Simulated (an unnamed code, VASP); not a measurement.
# Two plane-wave programs on NaCl

```
Na Cl
1.0
     3.87471    0.00000    0.00000
    -1.93736    3.35560    0.00000
     0.00000    0.00000    6.69921
Na Cl
2 2
Direct
  0.00000 0.00000 0.00000
  0.00000 0.00000 0.50000
  0.33333 0.66667 0.25000
  0.66667 0.33333 0.75000
```

Alike in both runs: task single point; functional PBE; k mesh 6 × 6 × 4; no spin polarisation.

|  | VASP | unnamed code |
| --- | --- | --- |
| version | VASP 6.6.1 | unnamed code |
| potentials or method | VASP PAW PBE potentials, release 64 (Na_pv, Cl) | plane waves, PAW |
| plane-wave cutoff (eV) | 520 | 420 |
| occupations | gaussian, width 0.01 eV | fixed |
| valence electrons in the cell | 28 | 32 |

The unnamed code gave:

```
gap on the k mesh at the Fermi level (eV)                     : 5.13
pressure (GPa)                                                : 1.7
traceless stress, the component that is largest in VASP (GPa) : 0.09
```

Which values does VASP return?

gap on the k mesh at the Fermi level (eV): 5.13; pressure (GPa): 1.7; traceless stress, the component that is largest in VASP (GPa): 0.10.

VASP's potentials hold 28 valence electrons a cell and the unnamed code's 32, so a difference there can come from the potentials and not from the codes.

Run times:

- unnamed code: 1.1 s of wall time on 2 threads of an Arm Neoverse V2, started by `dft run input.yaml --threads 2 --pin off --max-ram 2764MiB --backend cpu --events-out ev --progress --plain --runs-dir out`.

Each time is that of a single run on a shared host, so it is rough. A run may also have computed things that aren't shown. The unnamed code was a development build. These times show the scale of the cost.
